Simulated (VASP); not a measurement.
Set up this calculation in VASP 6.6.1, as the native input.

- Task: single point
- Functional: PBE
- Potentials or basis: VASP PAW PBE potentials, release 64 (W_sv, Si)
- Cutoff: 520 eV
- k mesh: 1 × 1 × 1
- Occupations: gaussian, width 0.05 eV
- Spin: collinear spin
- Dipole correction: no
- Further INCAR settings: LREAL = Auto; ALGO = Normal; EDIFF = 1e-06; NBANDS = 175

The structure of Si63W (a cell with a defect) lies in POSCAR:

```
Si63W
1.0
    6.6508880000      6.6508890000      3.8447710000
   -9.9763330000      3.3254440000      1.9223860000
    3.3254440000     -9.9763330000      9.6119280000
W Si
1 63
Direct
    0.1303536647      0.9724360890      0.9673926373
    0.3802663881      0.7056777621      0.7051407424
    0.1339313952      0.7081366093      0.2059053469
    0.6326349233      0.4536954395      0.4543421311
    0.8881459501      0.1994919948      0.2004898217
    0.3804899955      0.4508746057      0.9550125092
    0.6311035356      0.2055400182      0.7023796599
    0.1329364332      0.4544618239      0.4541668039
    0.3860930071      0.2020646515      0.2006292425
    0.1332450271      0.2049446972      0.7041254559
    0.8823767666      0.9537572077      0.4562801998
    0.6418180934      0.9541046361      0.9554824507
    0.8817955419      0.7049372547      0.7058630227
    0.3835205863      0.9551915771      0.4545425687
    0.6337895287      0.7015618948      0.2052908311
    0.8860784059      0.4568961761      0.9537620801
    0.1196256867      0.5544664769      0.0457125218
    0.3652638262      0.2919033606      0.7964401144
    0.6166605442      0.0460270241      0.5439164450
    0.1188270866      0.2955630280      0.2952947799
    0.3759298805      0.0428089460      0.0416154758
    0.1165238451      0.0454028474      0.5445941383
    0.8652836560      0.7924679621      0.2982250421
    0.6133065831      0.7946821194      0.7948051609
    0.8655550114      0.5451397282      0.5457376315
    0.3674462665      0.7960672346      0.2951923554
    0.6120421473      0.5382667320      0.0461874549
    0.1151346870      0.8030362597      0.8022498021
    0.3647657525      0.5460632263      0.5457021712
    0.8639951184      0.2997508129      0.7922046703
    0.6209081214      0.2947772407      0.2947062374
    0.8755415022      0.0397636412      0.0398036753
    0.0408183635      0.1498816338      0.9512570757
    0.2916838445      0.8844996983      0.7062127396
    0.5436321156      0.6334797558      0.4553274609
    0.0428684312      0.8863029103      0.2099110538
    0.2984802951      0.6342790732      0.9539418740
    0.0446030626      0.6342449071      0.4555873881
    0.7997766651      0.3808576678      0.2039048998
    0.5401164659      0.3837310216      0.7049336630
    0.7957712991      0.1336300349      0.4540299924
    0.2959700761      0.3827483744      0.2046807829
    0.5547479667      0.1332067902      0.9534583154
    0.0458811599      0.3861193647      0.7047391660
    0.2943843585      0.1339816863      0.4540590626
    0.7916594669      0.8829391361      0.7049570413
    0.5471917410      0.8829023880      0.2052277197
    0.7852324456      0.6277536366      0.9538469405
    0.2030991383      0.6189825414      0.7961174784
    0.4533172800      0.3660671473      0.5445022526
    0.7098847103      0.1143146380      0.2926592123
    0.2023680970      0.3734912115      0.0484797533
    0.4573147347      0.1141814872      0.7943694757
    0.2084787873      0.1171261150      0.2935273571
    0.9478928892      0.8536179876      0.0480016270
    0.7029747859      0.8654674012      0.5453484409
    0.9567136271      0.6141260625      0.2948400607
    0.4634763144      0.8639087137      0.0437115676
    0.7014922795      0.6147822504      0.7940193622
    0.2050638178      0.8664528865      0.5452196873
    0.4543825659      0.6151034267      0.2950633421
    0.9555171404      0.3656888187      0.5442998291
    0.7105572506      0.3650270397      0.0446438419
    0.9486672907      0.1178965782      0.7897546784
```

One way to write it, as run:

INCAR

```
  ALGO = Normal
  EDIFF = 1E-6
  ENCUT = 520
  GGA = PE
  ISIF = 2
  ISMEAR = 0
  ISPIN = 2
  LASPH = True
  LCHARG = False
  LMAXMIX = 4
  LORBIT = 11
  LREAL = Auto
  LUSENCCL = False
  LWAVE = False
  MAGMOM = 0.5 0 0 0 0 0 0 0 0 0 0 0 0 0 0 0 0 0 0 0 0.5 0 0 0 0 0 0 0.5 0 0 0 0 0.5 0 0 0 0 0 0 0 0 0 0 0 0 0 0 0 0 0 0 0 0 0 0.5 0 0 0 0 0 0 0 0 0
  NBANDS = 175
  NELM = 150
  PREC = Accurate
  SIGMA = 0.05
```

KPOINTS

```
k-points
0
Gamma
  1 1 1
```

Potentials or basis: VASP PAW PBE potentials, release 64 (W_sv, Si).

Launch:

```bash
$ cat potpaw_PBE.64/W_sv/POTCAR potpaw_PBE.64/Si/POTCAR > POTCAR
$ mpirun -np 1 vasp_gam > vasp.out
```

It gave:

| Item | Value |
| --- | --- |
| Pressure | 1.6 GPa |
| Largest force | 0.032 eV/Å |
| Band gap on the k mesh | 0.67 eV |
| Net moment | 2.00 μB per cell |
| Site moments | W +1.15; Si +0.00, -0.00, +0.01, +0.02, -0.02, -0.03 (each value once) μB |
| Valence electrons inside the program's atomic spheres | W 12.10; Si 1.68, 1.69, 1.67, 1.66, 1.72, 1.73 (each value once) |

Caveat: the k points lie up to 0.67 Å⁻¹ apart; spin-orbit coupling is left out, which moves the levels of the heavy elements.

Run time: 3.3 min on 1 × NVIDIA H100 80GB with 1 thread of AMD EPYC 7R13 Processor (Zen 3), with other jobs on the host, peak memory 2 GiB.
